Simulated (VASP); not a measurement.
# Ga2SnO2 in VASP: further runs

Runs on Ga2SnO2. Level: PBE. Tasks: relaxation of cell and atoms, single point.

Everything below comes from runs of VASP 6.6.1. Logs are shortened: lines on timing, memory, paths and dates and some standing lists are left out, and cuts for length are marked.

## (1) The cell of the first run

It takes space group P4/mmm (No. 123, tetragonal). Conventional cell: a = 3.746 Å, b = 3.746 Å, c = 6.218 Å, α = 90.00°, β = 90.00°, γ = 90.00°. Ga (site symmetry 4mm) has 4 O at 2.48 Å and 2 Ga at 2.97 to 3.25 Å and 4 Sn at 3.04 Å within 3.3 Å. Within 4.0 Å of Sn (site symmetry 4/mmm) lie 8 Ga at 3.04 Å and 8 O at 3.63 Å and 4 Sn at 3.75 Å. O (site symmetry mmm) has 4 Ga at 2.48 Å and 4 O at 2.65 Å within 3.3 Å.

The cell was generated, and may not be a known phase.

## (2) Relaxation of cell and atoms, PBE

INCAR

```
SYSTEM = Ga2SnO2
  PREC = Accurate
  ENCUT = 600
  EDIFF = 1E-7
  ISMEAR = 0
  SIGMA = 0.15
  LREAL = .FALSE.
  LASPH = .TRUE.
  NELM = 120
  ALGO = Normal
  ISIF = 3
  LWAVE = .FALSE.
  LCHARG = .FALSE.
  GGA = PE
  IBRION = 2
  NSW = 36
  EDIFFG = -0.08
  GGA_COMPAT = .FALSE.
  NELMIN = 4
```

KPOINTS

```
Automatic mesh
0
G
  3 3 2
  0 0 0
```

POSCAR

```
Ga2SnO2
1.0
    3.7459190900      0.0000000000      0.0000000000
    0.0000000000      3.7459190900      0.0000000000
    0.0000000000      0.0000000000      6.2177944300
Ga Sn O
2 1 2
Direct
    0.5000000000      0.5000000000      0.2614394500
    0.5000000000      0.5000000000      0.7385605500
    0.0000000000      0.0000000000      0.5000000000
    0.0000000000      0.5000000000      0.0000000000
    0.5000000000      0.0000000000      0.0000000000
```

Potentials or basis: VASP PAW PBE potentials, release 64 (Ga_d, Sn_d, O).

Launch:

```sh
cat potpaw_PBE.64/Ga_d/POTCAR potpaw_PBE.64/Sn_d/POTCAR potpaw_PBE.64/O/POTCAR > POTCAR
mpirun -np 1 vasp_std > vasp.out
```

OUTCAR:

```text
SYSTEM = Ga2SnO2
   PREC = Accurate
   ENCUT = 600
   EDIFF = 1E-7
   ISMEAR = 0
   LREAL = .FALSE.
   LASPH = .TRUE.
   NELM = 120
   ISIF = 3
   GGA = PE
   IBRION = 2
   NSW = 36
   EDIFFG = -0.08
   NELMIN = 4

 ion  position               nearest neighbor table
   1  0.500  0.500  0.261-   3 3.04   3 3.04   3 3.04   3 3.04
   2  0.500  0.500  0.739-   3 3.04   3 3.04   3 3.04   3 3.04
   3  0.000  0.000  0.500-   1 3.04   2 3.04   1 3.04   2 3.04   1 3.04   2 3.04   1 3.04   2 3.04

   4  0.000  0.500  0.000-
   5  0.500  0.000  0.000-

  LATTYP: Found a simple tetragonal cell.
 ALAT       =     3.7459190900
 C/A-ratio  =     1.6598848722

  Lattice vectors:

 A1 = (   3.7459190900,   0.0000000000,   0.0000000000)
 A2 = (   0.0000000000,   3.7459190900,   0.0000000000)
 A3 = (   0.0000000000,   0.0000000000,   6.2177944300)

Analysis of symmetry for initial positions (statically):
=====================================================================
 Subroutine PRICEL returns:
 Original cell was already a primitive cell.

 Routine SETGRP: Setting up the symmetry group for a
 simple tetragonal supercell.

 Subroutine GETGRP returns: Found 16 space group operations
 (whereof 16 operations were pure point group operations)
 out of a pool of 16 trial point group operations.

The static configuration has the point symmetry D_4h.

Analysis of symmetry for dynamics (positions and initial velocities):
=====================================================================
 Subroutine PRICEL returns:
 Original cell was already a primitive cell.

 Routine SETGRP: Setting up the symmetry group for a
 simple tetragonal supercell.

 Subroutine GETGRP returns: Found 16 space group operations
 (whereof 16 operations were pure point group operations)
 out of a pool of 16 trial point group operations.

The dynamic configuration has the point symmetry D_4h.

 Subroutine INISYM returns: Found 16 space group operations
 (whereof 16 operations are pure point group operations),
 and found     1 'primitive' translations

----------------------------------------------------------------------------------------

                                     Primitive cell

  volume of cell :      87.2475

  direct lattice vectors                    reciprocal lattice vectors
     3.745919090  0.000000000  0.000000000     0.266957181  0.000000000  0.000000000
     0.000000000  3.745919090  0.000000000     0.000000000  0.266957181  0.000000000
     0.000000000  0.000000000  6.217794430     0.000000000  0.000000000  0.160828733

  length of vectors
     3.745919090  3.745919090  6.217794430     0.266957181  0.266957181  0.160828733

  position of ions in fractional coordinates (direct lattice)
     0.500000000  0.500000000  0.261439450
     0.500000000  0.500000000  0.738560550
     0.000000000  0.000000000  0.500000000
     0.000000000  0.500000000  0.000000000
     0.500000000  0.000000000  0.000000000

  ion indices of the primitive-cell ions
   primitive index   ion index
                 1           1
                 2           2
                 3           3
                 4           4
                 5           5

----------------------------------------------------------------------------------------

 KPOINTS: Automatic mesh

Automatic generation of k-mesh.
 Grid dimensions read from file:
 generate k-points for:    3    3    2

 Generating k-lattice:

  Cartesian coordinates                     Fractional coordinates (reciprocal lattice)
     0.088985727  0.000000000  0.000000000     0.333333333  0.000000000  0.000000000
     0.000000000  0.088985727  0.000000000     0.000000000  0.333333333  0.000000000
     0.000000000  0.000000000  0.080414366     0.000000000  0.000000000  0.500000000

  Length of vectors
     0.088985727  0.088985727  0.080414366

  Shift w.r.t. Gamma in fractional coordinates (k-lattice)
     0.000000000  0.000000000  0.000000000

 Subroutine IBZKPT returns following result:
 ===========================================

 Found      6 irreducible k-points:

 Following reciprocal coordinates:
            Coordinates               Weight
  0.000000  0.000000  0.000000      1.000000
  0.333333  0.000000  0.000000      4.000000
  0.333333  0.333333  0.000000      4.000000
  0.000000  0.000000  0.500000      1.000000
  0.333333  0.000000  0.500000      4.000000
  0.333333  0.333333  0.500000      4.000000
   k-points           NKPTS =      6   k-points in BZ     NKDIM =      6   number of bands    NBANDS=     31
   number of dos      NEDOS =    301   number of ions     NIONS =      5
   total plane-waves  NPLWV =  45000
   dimension x,y,z NGX =    30 NGY =   30 NGZ =   50
   dimension x,y,z NGXF=    60 NGYF=   60 NGZF=  100
   ions per type =               2   1   2
   NGX,Y,Z   is equivalent  to a cutoff of  13.31, 13.31, 13.37 a.u.
   NGXF,Y,Z  is equivalent  to a cutoff of  26.63, 26.63, 26.74 a.u.
 SYSTEM =  Ga2SnO2
   PREC   = accura    normal or accurate (medium, high low for compatibility)
   ISTART =      0    job   : 0-new  1-cont  2-samecut
   ICHARG =      2    charge: 1-file 2-atom 10-const
   ISPIN  =      1    spin polarized calculation?
   LNONCOLLINEAR =      F non collinear calculations
   LSORBIT =      F    spin-orbit coupling
   LASPH  =      T    aspherical Exc in radial PAW
   ENCUT  =  600.0 eV  44.10 Ry    6.64 a.u.   7.48  7.48 12.42*2*pi/ulx,y,z
   NELM   =    120;   NELMIN=  4; NELMDL= -5     # of ELM steps
   EDIFF  = 0.1E-06   stopping-criterion for ELM
   LREAL  =      F    real-space projection
   EDIFFG = -.8E-01   stopping-criterion for IOM
   NSW    =     36    number of steps for IOM
   IBRION =      2    ionic relax: 0-MD 1-quasi-New 2-CG
   NFREE  =      1    steps in history (QN), initial steepest desc. (CG)
   ISIF   =      3    stress and relaxation
   ISYM   =      2    0-nonsym 1-usesym 2-fastsym
   POTIM  = 0.5000    time-step for ionic-motion
   TEBEG  =    0.0;   TEEND  =   0.0 temperature during run
   PSTRESS=    0.0 pullay stress
   NELECT =      52.0000    total number of electrons
   NUPDOWN=      -1.0000    fix difference up-down
   EMIN   =  10.00;   EMAX   =-10.00  energy-range for DOS
   EFERMI =   0.00;   METHOD = LEGACY
   ISMEAR =     0;   SIGMA  =   0.15  broadening in eV -4-tet -1-fermi 0-gaus
   EFERMI_NEDOS =   21; number of points for ismear=-14 and -15
   IALGO  =     38    algorithm
   IMIX   =      4    mixing-type and parameters
     AMIX     =   0.40;   BMIX     =  1.00
     AMIX_MAG =   1.60;   BMIX_MAG =  1.00
  volume/ion in A,a.u.               =      17.45       117.76
  Fermi-wavevector in a.u.,A,eV,Ry     =   1.377711  2.603497 25.825062  1.898089
  Thomas-Fermi vector in A             =   2.502840
   LORBIT       =      0    0 simple, 1 ext, 2 COOP (PROOUT), +10 PAW based schemes
   GGA     = PE    functional components
   LHFCALC =     F    Hartree Fock is set to
   AEXX    =    0.0000 exact exchange contribution
   IVDW    =     0    specifies the selected vdW correction
   LEPSILON=     F    determine dielectric tensor
   LRPA    =     F    only Hartree local field effects (RPA)
 conjugate gradient relaxation of ions
 non-spin polarized calculation
 Gauss-broadening in eV      SIGMA  =   0.15
  energy-cutoff  :      600.00
  volume of cell :       87.25
 maximum number of plane-waves:      2945
 NGX is ok and might be reduce to    30

--------------------------------------- Ionic step        1  -------------------------------------------

 number of electron      51.9999996 magnetization

 Free energy of the ion-electron system (eV)
  ---------------------------------------------------
  ext. energy  EPLUGINS =         0.00000000
  ---------------------------------------------------
  free energy    TOTEN  =       -19.13381885 eV

  energy without entropy =      -19.08372302  energy(sigma->0) =      -19.10877093

------------------------ aborting loop because EDIFF is reached ----------------------------------------

  FORCE on cell =-STRESS in cart. coord.  units (eV):
  Direction    XX          YY          ZZ          XY          YZ          ZX
  --------------------------------------------------------------------------------------
  -------------------------------------------------------------------------------------
  Total       -4.0816569     -4.0816569     -5.8692586      0.0000000      0.0000000     -0.0000000
  in kB      -74.9538478    -74.9538478   -107.7806216      0.0000000      0.0000000     -0.0000000
  external PRESSURE =     -85.8961057 kB  Pullay stress =       0.0000000 kB
[... 98 lines left out ...]
  FREE ENERGIE OF THE ION-ELECTRON SYSTEM (eV)
  ---------------------------------------------------
  free  energy   TOTEN  =       -21.2901330656 eV

  energy  without entropy=      -21.2541549292  energy(sigma->0) =      -21.27214400

[... ionic steps 4 to 11 ...]

--------------------------------------- Ionic step       12  -------------------------------------------

 number of electron      51.9999982 magnetization

------------------------ aborting loop because EDIFF is reached ----------------------------------------

  FORCE on cell =-STRESS in cart. coord.  units (eV):
  Direction    XX          YY          ZZ          XY          YZ          ZX
  --------------------------------------------------------------------------------------
  -------------------------------------------------------------------------------------
  Total       -0.9315753     -0.9315753     -2.1381953      0.0000000      0.0000000      0.0000000
  in kB      -18.6108394    -18.6108394    -42.7164696      0.0000000      0.0000000      0.0000000
  external PRESSURE =     -26.6460495 kB  Pullay stress =       0.0000000 kB
[... 63 lines left out ...]
  energy  without entropy=      -21.8139810671  energy(sigma->0) =      -21.82949118

--------------------------------------- Ionic step       14  -------------------------------------------

 number of electron      52.0000006 magnetization

 Free energy of the ion-electron system (eV)
  ---------------------------------------------------
  ext. energy  EPLUGINS =         0.00000000
  ---------------------------------------------------
  free energy    TOTEN  =       -21.85361500 eV

  energy without entropy =      -21.82722737  energy(sigma->0) =      -21.84042118

 E-fermi :   5.4496     XC(G=0): -10.9166

 val. band max:        5.2714703771   @ k =   0.3333   0.3333   0.5000
 cond. band min:       5.5561475960   @ k =   0.3333   0.3333   0.5000
 fundamental gap:      0.2846772188
 Fermi energy:         5.4495970059

 k-point     1 :       0.0000    0.0000    0.0000
  band No.  band energies     occupation
      1     -15.5050      2.00000
      2     -15.4469      2.00000
      3     -15.4287      2.00000
      4     -15.4287      2.00000
      5     -15.3160      2.00000
      6     -13.8665      2.00000
[... 225 lines left out ...]
  FREE ENERGIE OF THE ION-ELECTRON SYSTEM (eV)
  ---------------------------------------------------
  free  energy   TOTEN  =       -21.8536149955 eV

  energy  without entropy=      -21.8272273700  energy(sigma->0) =      -21.84042118

 reached required accuracy - stopping structural energy minimisation
```

Wall time 5.4 min (1 thread of Intel Xeon 8481C, shared host); peak memory 0.22 GiB.

Results:

```yaml
Free_energy: -21.8536 eV
Relaxed_volume: 15.66 Å³/atom
Relaxed_cell: a = 3.434 Å, b = 3.434 Å, c = 6.644 Å, α = 90.00°, β = 90.00°, γ = 90.00°
Space_group_after_relaxing_to_0.1_Å: P4/mmm (No. 123)
Energy_gained_by_relaxing: 544.0 meV/atom
Ionic_steps: 14
Pressure_after_relaxing: -0.1 GPa
Largest_force_after_relaxing: 0.073 eV/Å
Band_gap_on_the_k_mesh: zero (bands 26 and 27 overlap by 2.14 eV)
```

Forces on the atoms (eV/Å):
```
Ga   0.000  0.000  0.073
Ga   0.000  0.000 -0.073
Sn   0.000  0.000  0.000
O    0.000  0.000  0.000
O    0.000  0.000  0.000
```

Stress tensor (GPa, compression positive):
```
-0.08  0.00  0.00
 0.00 -0.08  0.00
 0.00  0.00 -0.27
```

Step by step:
| step | energy change (eV) | largest force (eV/Å) | pressure (GPa) | volume (Å³) |
| --- | --- | --- | --- | --- |
| 1 | 0.0000 | 4.2220 | -8.59 | 87.25 |
| 2 | -1.9255 | 2.7919 | -1.35 | 75.95 |
| 3 | -2.1563 | 0.3098 | 8.17 | 70.75 |
| 4 | -2.1764 | 1.1898 | 5.07 | 72.06 |
| 5 | -2.1780 | 0.9899 | 5.81 | 71.73 |
| 6 | -2.4038 | 0.4868 | 1.94 | 76.08 |
| 7 | -2.4110 | 0.8771 | 1.19 | 77.30 |
| 8 | -2.5903 | 0.0028 | -3.22 | 81.16 |
| 9 | -2.6039 | 0.5051 | -5.39 | 83.26 |
| 10 | -2.6096 | 0.2776 | -4.50 | 82.37 |
| 11 | -2.6824 | 0.5391 | -1.79 | 79.37 |
| 12 | -2.6953 | 0.4431 | -2.66 | 80.20 |
| 13 | -2.7112 | 0.3822 | 1.49 | 77.24 |
| 14 | -2.7198 | 0.0732 | -0.15 | 78.32 |

Final structure:
```
Ga Sn O
1.0
     3.43350    0.00000    0.00000
     0.00000    3.43350    0.00000
     0.00000    0.00000    6.64381
Ga Sn O
2 1 2
Direct
  0.50000 0.50000 0.19405
  0.50000 0.50000 0.80595
  0.00000 0.00000 0.50000
  0.00000 0.50000 0.00000
  0.50000 0.00000 0.00000
```

Levels at points of the mesh, in eV from the Fermi level:
| k point | band 22 | band 23 | band 24 | band 25 | band 26 | band 27 | band 28 | band 29 | band 30 | band 31 |
| --- | --- | --- | --- | --- | --- | --- | --- | --- | --- | --- |
| (0.00, 0.00, 0.00) | -1.98 | -1.52 | -0.79 | -0.46 | -0.46 | 3.73 | 3.73 | 4.88 | 6.16 | 6.21 |
| (0.00, 0.00, 0.50) | -4.64 | -1.98 | -0.46 | -0.46 | 2.25 | 2.64 | 3.25 | 3.25 | 7.09 | 7.69 |

Caveat: the k points lie up to 0.61 Å⁻¹ apart in the final cell, too coarse for converged energies and pressures of a metal; spin-orbit coupling is left out, which moves the levels of the heavy elements; the relaxation stopped at a loose force limit of 0.08 eV/Å, so its end isn't a converged minimum.

[end of part 1 of 2]

The gap in the log of VASP goes by the Fermi energy; the results here count the filled bands.